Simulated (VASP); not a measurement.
## C: single point with PBEsol

Crystal: C.

```
C
1.0
     2.52210    0.00000    0.00000
    -1.26105    2.18420    0.00000
     0.00000    0.00000   12.35570
C
12
Direct
  0.66667 0.33333 0.35417
  0.33333 0.66667 0.85417
  0.66667 0.33333 0.14583
  0.33333 0.66667 0.64583
  0.66667 0.33333 0.47917
  0.33333 0.66667 0.97917
  0.66667 0.33333 0.02083
  0.33333 0.66667 0.52083
  0.00000 0.00000 0.81250
  0.00000 0.00000 0.31250
  0.00000 0.00000 0.68750
  0.00000 0.00000 0.18750
```

```yaml
Program: VASP 6.6.1
Task: single point
Functional: PBEsol
Potentials_or_basis: VASP PAW PBE potentials, release 64 (C)
Cutoff: 520 eV
k_mesh: 12 × 12 × 3
Occupations: fermi-dirac, width 0.05 eV
Spin: no spin polarisation
Dipole_correction: no
Further_INCAR_settings: ALGO = Normal; EDIFF = 1e-06; NBANDS = 36
```

```
Pressure               : -3.5 GPa
Largest force          : 0.340 eV/Å
Band gap on the k mesh : 4.26 eV (least direct gap 5.24 eV)
```

Forces in eV/Å, atoms in the order of the input:
```
C    0.000  0.000  0.311
C    0.000  0.000  0.311
C    0.000  0.000 -0.311
C    0.000  0.000 -0.311
C    0.000  0.000 -0.027
C    0.000  0.000 -0.027
C    0.000  0.000  0.027
C    0.000  0.000  0.027
C    0.000  0.000  0.340
C    0.000  0.000  0.340
C    0.000  0.000 -0.340
C    0.000  0.000 -0.340
```

Stress tensor (GPa, compression positive):
```
-6.21  0.00  0.00
 0.00 -6.21  0.00
 0.00  0.00  2.07
```

Levels at points of the mesh, in eV from the valence-band top:
```tsv
k point	band 20	band 21	band 22	band 23	band 24	band 25	band 26	band 27	band 28	band 29
(0.00, 0.00, 0.00)	-0.99	-0.99	-0.15	0.00	0.00	5.24	5.24	5.61	6.31	6.31
(0.50, 0.00, 0.00)	-4.34	-4.08	-4.08	-3.66	-2.90	4.37	4.95	5.11	5.47	6.70
```

It took 65 s on 1 thread of AMD EPYC 7R13 Processor (Zen 3), with other jobs on the host, peak memory 0.18 GiB.

Caveat: the stress differs along the axes, from -6 to 2 GPa; the PAW data sets were made with another functional, which shifts forces and pressure a little. PBEsol gaps usually lie below the measured ones, often by a third to a half.
